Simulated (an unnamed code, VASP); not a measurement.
ZrN: VASP beside the unnamed code

```
Zr N
1.0
     0.00000    2.28423    2.28423
     2.28423    0.00000    2.28423
     2.28423    2.28423    0.00000
Zr N
1 1
Direct
  0.00000 0.00000 0.00000
  0.50000 0.50000 0.50000
```

Alike in both runs: task electric field gradients; functional LDA; k mesh 9 × 9 × 9; occupations fermi-dirac, width 0.03 eV; no spin polarisation.

```csv
,VASP,unnamed code
version,VASP 6.6.1,unnamed code
potentials or method,"VASP PAW LDA potentials, release 64 (Zr_sv, N), cutoff 520 eV","all-electron PAW with datasets made for the crystal, scalar-relativistic"
```

|  | VASP | unnamed code | unnamed code less VASP |
| --- | --- | --- | --- |
| pressure (GPa) | -7.0 | -7.7 | -0.66 |

LDA's correlation is that of Perdew and Zunger in VASP and of Perdew and Wang (1992) in the unnamed code. The unnamed code ran all-electron here, and VASP with PAW potentials.

Cost of the runs:

|  | VASP | unnamed code |
| --- | --- | --- |
| wall time | not given | 11 s |
| run on | 1 core | 1 thread |
| processor | Intel Xeon 8259CL | Intel Xeon Platinum 8259CL (Skylake/Cascade Lake) |
| launch command | `mpirun -np 1 vasp_std > vasp.out` | `dft run input.yaml --threads 1 --pin off --max-ram 3072MiB --backend cpu --events-out ev --progress --plain --runs-dir out` |

Each time is that of a single run on a shared host, so it is rough. A run may also have computed things that aren't shown. The unnamed code was a development build. These times show the scale of the cost.
